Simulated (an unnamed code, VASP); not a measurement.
# Two plane-wave programs on Sn3PbSe4

Contents of INCAR:

```
ALGO = Normal
EDIFF = 1E-6
ENCUT = 520
GGA = PE
ISIF = 2
ISMEAR = -1
LASPH = T
LCHARG = T
LELF = T
LREAL = F
LVHAR = T
LWAVE = F
NBANDS = 50
NELM = 60
PREC = Accurate
SIGMA = 0.02
```

The input KPOINTS:

```
k-points
0
Gamma
  6 6 6
```

File POSCAR:

```
Sn3PbSe4
1.0
   -3.1111671583      3.1111671583      6.2191913475
    3.1111671583     -3.1111671583      6.2191913475
    3.1111671583      3.1111671583     -6.2191913475
Sn Se Pb
3 4 1
Direct
    0.7500000000      0.2500000000      0.5000000000
    0.0000000000      0.0000000000      0.0000000000
    0.2500000000      0.7500000000      0.5000000000
    0.5000000000      0.0000000000      0.5000000000
    0.7536956904      0.7536956904      0.0000000000
    0.0000000000      0.5000000000      0.5000000000
    0.2463043096      0.2463043096      0.0000000000
    0.5000000000      0.5000000000      0.0000000000
```

Input for the unnamed code:

```yaml
crystal:
  lattice:
    - [-3.1111671583, 3.1111671583, 6.2191913475]
    - [3.1111671583, -3.1111671583, 6.2191913475]
    - [3.1111671583, 3.1111671583, -6.2191913475]
  atoms:
    - { symbol: Sn, position: [0.75, 0.25, 0.5] }
    - { symbol: Se, position: [0.5, 0.0, 0.5] }
    - { symbol: Sn, position: [0.0, 0.0, 0.0] }
    - { symbol: Se, position: [0.7536956904, 0.7536956904, 0.0] }
    - { symbol: Sn, position: [0.25, 0.75, 0.5] }
    - { symbol: Se, position: [0.0, 0.5, 0.5] }
    - { symbol: Pb, position: [0.5, 0.5, 0.0] }
    - { symbol: Se, position: [0.2463043096, 0.2463043096, 0.0] }
kpoints:
  mp_grid: { grid: [6, 6, 6] }
hamiltonian:
  xc: pbe
scf:
  occupations: { method: fermi_dirac, width: 0.02 }
  n_extra_bands: 6
output:
  forces: true
  stress: true
  eigenvalues: true
```

Alike in both runs: task single point; functional PBE; k mesh 6 × 6 × 6; occupations fermi-dirac, width 0.02 eV; no spin polarisation.

|  | VASP | unnamed code |
| --- | --- | --- |
| version | VASP 6.6.1 | unnamed code |
| potentials or method | VASP PAW PBE potentials, release 64 (Sn_d, Se, Pb_d) | plane waves, PAW |
| plane-wave cutoff (eV) | 520 | 420 |
| valence electrons in the cell | 80 | 120 |

```csv
,VASP,unnamed code,unnamed code less VASP
pressure (GPa),-2.5,-2.4,+0.02
```

VASP's potentials hold 80 valence electrons a cell and the unnamed code's 120, so a difference there can come from the potentials and not from the codes.

Neither program's run includes spin-orbit coupling.

Cost of the runs:

- unnamed code: 15 s of wall time on 2 threads of an Arm Neoverse V2, started by `dft run input.yaml --threads 2 --pin off --max-ram 3686MiB --backend cpu --events-out ev --progress --plain --runs-dir out`.

Each time is that of a single run on a host shared with other jobs, which can slow it. A time includes anything else that the run computed. The unnamed code was a development build. These times show the scale of the cost.
